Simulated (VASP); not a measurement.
A run of VASP 6.6.1:

File INCAR:

```
PREC = Accurate ; ENCUT = 500
EDIFF = 1E-6 ; ISMEAR = 0
SIGMA = 0.01 ; LREAL = False
LASPH = True ; NELM = 120
ALGO = Normal ; ISIF = 2
LWAVE = False ; LCHARG = True
GGA = PS ; LELF = True
LVHAR = True ; NBANDS = 16
GGA_COMPAT = False
```

Contents of KPOINTS:

```
Automatic mesh
0
Gamma
  10 10 10
```

File POSCAR:

```
InAs
1.0
    0.0266293040      3.0400818423      3.0134525383
    3.0400818423      0.0266293040      3.0134525383
    3.0667111463      3.0667111463      0.0000000000
In As
1 1
Direct
    0.0015710528      0.0015710528     -0.0015710528
    0.2484289472      0.2484289472      0.2515710528
```

Potentials or basis: VASP PAW PBE potentials, release 64 (In_d, As).

Run with:

```console
$ cat potpaw_PBE.64/In_d/POTCAR potpaw_PBE.64/As/POTCAR > POTCAR
$ mpirun -np 1 vasp_std > vasp.out
```

Hardware: 1 thread of Intel Xeon 8259CL, with other jobs on the host.

Q: Estimate the wall time of this run.

A: Wall time 2.5 min on 1 thread of Intel Xeon 8259CL (shared host), peak memory 0.29 GiB. Counts: scf iterations 12, k points 171.
